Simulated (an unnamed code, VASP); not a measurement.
# One calculation of Gd, two programs

The input INCAR:

```
ALGO = Normal
EDIFF = 1E-6
EDIFFG = -0.02
ENCUT = 600
GGA = PE
IBRION = 2
ISIF = 3
ISMEAR = -1
ISPIN = 2
LASPH = T
LCHARG = F
LMAXMIX = 6
LORBIT = 11
LREAL = F
LWAVE = F
MAGMOM = 7 7
NELM = 150
NSW = 80
PREC = Accurate
SIGMA = 0.05
```

File KPOINTS:

```
k-points
0
Gamma
  8 8 5
```

Contents of POSCAR:

```
Gd
1.0
    3.6360000000      0.0000000000      0.0000000000
   -1.8180000000      3.1488683682      0.0000000000
    0.0000000000      0.0000000000      5.7826000000
Gd
2
Direct
    0.6666666667      0.3333333333      0.7500000000
    0.3333333333      0.6666666667      0.2500000000
```

File input.yaml:

```yaml
crystal:
  lattice:
    - [3.636, 0.0, 0.0]
    - [-1.818, 3.1488683682, 0.0]
    - [0.0, 0.0, 5.7826]
  atoms:
    - { symbol: Gd, position: [0.6666666667, 0.3333333333, 0.75], spin: 7.0 }
    - { symbol: Gd, position: [0.3333333333, 0.6666666667, 0.25], spin: 7.0 }
kpoints:
  mp_grid: { grid: [8, 8, 5] }
scf:
  occupations: { method: fermi_dirac, width: 0.05 }
hamiltonian:
  xc: pbe
  pseudopotentials: { kind: all_electron, lapw: { basis_error: 0.001 } }
magnetization:
  spin_polarized: true
output:
  forces: true
  stress: true
relax:
  f_tol: 0.02
  max_steps: 60
  cell: {}
```

Alike in both runs: task relaxation of cell and atoms; functional PBE; k mesh 8 × 8 × 5; occupations fermi-dirac, width 0.05 eV; collinear spin.

|  | VASP | unnamed code |
| --- | --- | --- |
| version | VASP 6.6.1 | unnamed code |
| potentials or method | VASP PAW PBE potentials, release 64 (Gd), cutoff 600 eV | all-electron LAPW, scalar-relativistic |

VASP gave:

| Item | Value |
| --- | --- |
| net moment per atom (μB) | 7.63 |
| size of the moment on the site where the two differ most (μB) | 6.99 |
| relaxed volume (Å³/atom) | 33.55 |
| relaxed length of the cell vector where the two differ most in proportion (Å) | 3.644 |

Q: Which values does the unnamed code return?

A: net moment per atom (μB): 7.62; size of the moment on the site where the two differ most (μB): 7.42; relaxed volume (Å³/atom): 33.66; relaxed length of the cell vector where the two differ most in proportion (Å): 3.650.

Site moments also hang on the region over which each program counts them. The unnamed code ran all-electron here, and VASP with PAW potentials.

Neither program's run includes spin-orbit coupling. Noted on the unnamed code's run: the open f shell may have settled in a state that isn't the lowest.

Run times:

- unnamed code: 53 s of wall time on 2 threads of an Arm Neoverse V1, started by `dft run input.yaml --threads 2 --pin off --max-ram 6144MiB --backend cpu --events-out ev --progress --plain --runs-dir out`.

Each time is that of a single run on a host shared with other jobs, which can slow it. The unnamed code's time covers its whole relaxation, of 4 steps. The unnamed code was a development build. These times show the scale of the cost.
